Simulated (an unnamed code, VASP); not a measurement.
**ZnS: VASP beside the unnamed code**

```
CELL_PARAMETERS angstrom
3.81100 0.00000 0.00000
-1.90550 3.30042 0.00000
0.00000 0.00000 6.23400
ATOMIC_POSITIONS crystal
Zn 0.66667 0.33333 0.50000
Zn 0.33333 0.66667 0.00000
S 0.66667 0.33333 0.88500
S 0.33333 0.66667 0.38500
```

Alike in both runs: functional PBE0; k mesh 6 × 6 × 4; no spin polarisation.

|  | VASP | unnamed code |
| --- | --- | --- |
| version | VASP 6.6.1 | unnamed code |
| potentials or method | VASP PAW PBE potentials, release 64 (Zn, S) | unnamed-code PAW |
| plane-wave cutoff (eV) | 520 | 420 |
| occupations | gaussian, width 0.01 eV | fixed |
| valence electrons in the cell | 36 | 36 |
| task | single point | band structure |

VASP gave:

- gap on the k mesh at the Fermi level (eV): 4.13
- least direct gap on the mesh (eV): 4.13
- pressure (GPa): 1.4
- traceless stress, the component that is largest in VASP (GPa): -1.48
- rms of the force components (eV/Å): 0.190

Problem. Estimate the unnamed code's values.

Solution. gap on the k mesh at the Fermi level (eV): 4.13; least direct gap on the mesh (eV): 4.13; pressure (GPa): 1.4; traceless stress, the component that is largest in VASP (GPa): -1.48; rms of the force components (eV/Å): 0.189.

Atom by atom the forces differ by 0.001 eV/Å (rms over components).

Run times:

|  | VASP | unnamed code |
| --- | --- | --- |
| wall time | not given | 30 s |
| run on | 4 cores (one MPI rank each) | 2 threads |
| processor | Intel Xeon 6975P-C (Granite Rapids) | AMD EPYC 7R13 (Zen 3) |
| GPUs | none | 1 NVIDIA H100 GPU |
| launch command | `mpirun -np 4 vasp_std > vasp.out` | not recorded |

Each time is that of a single run on a host shared with other jobs, which can slow it. A time includes anything else that the run computed. The unnamed code was a development build.
